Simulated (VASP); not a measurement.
Ca2Ge3N:

```xyz
6
Lattice="5.8324 0.0000 0.0000 -2.9162 5.0510 0.0000 0.0000 0.0000 3.6585" Properties=species:S:1:pos:R:3 pbc="T T T"
Ca    0.0000    3.3673    0.0000
Ca    2.9162    1.6837    0.0000
Ge    2.9162    0.0000    1.8293
Ge    1.4581    2.5255    1.8293
Ge   -1.4581    2.5255    1.8293
N     0.0000    0.0000    0.0000
```

The cell was generated, and may not be a known phase.

* Program: VASP 6.6.1
* Task: relaxation of cell and atoms
* Functional: PBE
* Potentials or basis: VASP PAW PBE potentials, release 64 (Ca_sv, Ge_d, N_h)
* Cutoff: 1330 eV
* k mesh: 3 × 3 × 6
* Occupations: gaussian, width 0.1 eV
* Spin: no spin polarisation

At the start: pressure 34.1 GPa; volume 17.96 Å³/atom.

Q: Where does the relaxation end?

A: Over 10 steps the energy falls by 1346.7 meV/atom and the volume is 21.64 Å³/atom (+20.4 %); space group P6/mmm (No. 191, to 0.1 Å) before and after.

Step by step:
```tsv
step	energy change (eV)	largest force (eV/Å)	pressure (GPa)	volume (Å³)
1	0.0000	0.0000	34.08	107.78
2	-5.7814	0.0000	-3.97	177.02
3	-5.8442	0.0000	-2.02	165.47
4	-5.8452	0.0000	-2.76	169.37
5	-6.6125	0.0000	-3.59	161.92
6	-8.0464	0.0000	-1.83	135.63
7	-8.0536	0.0000	-1.42	134.02
8	-8.0516	0.0000	-1.64	134.82
9	-8.0752	0.0000	0.79	127.83
10	-8.0801	0.0000	0.04	129.82
```

Final structure:
```xyz
6
Lattice="5.1632 0.0000 0.0000 -2.5816 4.4714 0.0000 0.0000 0.0000 5.6229" Properties=species:S:1:pos:R:3 pbc="T T T"
Ca    0.0000    2.9810    0.0000
Ca    2.5816    1.4905    0.0000
Ge    2.5816    0.0000    2.8115
Ge    1.2908    2.2357    2.8115
Ge   -1.2908    2.2357    2.8115
N     0.0000    0.0000    0.0000
```

Caveat: the k points lie up to 0.47 Å⁻¹ apart in the final cell, too coarse for converged energies and pressures of a metal; the volume moved by over 15 % at a fixed basis, so the end points are rough; an odd number of electrons without spin polarisation forces a metal; a magnetic or distorted state may lie lower.

The PBE cell relaxation behind this (6 atoms in its input) needed 53 min on one MPI rank of Intel Xeon Platinum 8259CL (Skylake/Cascade Lake). The command was `mpirun -np 1 vasp_std > vasp.out`. The host was shared with other jobs.
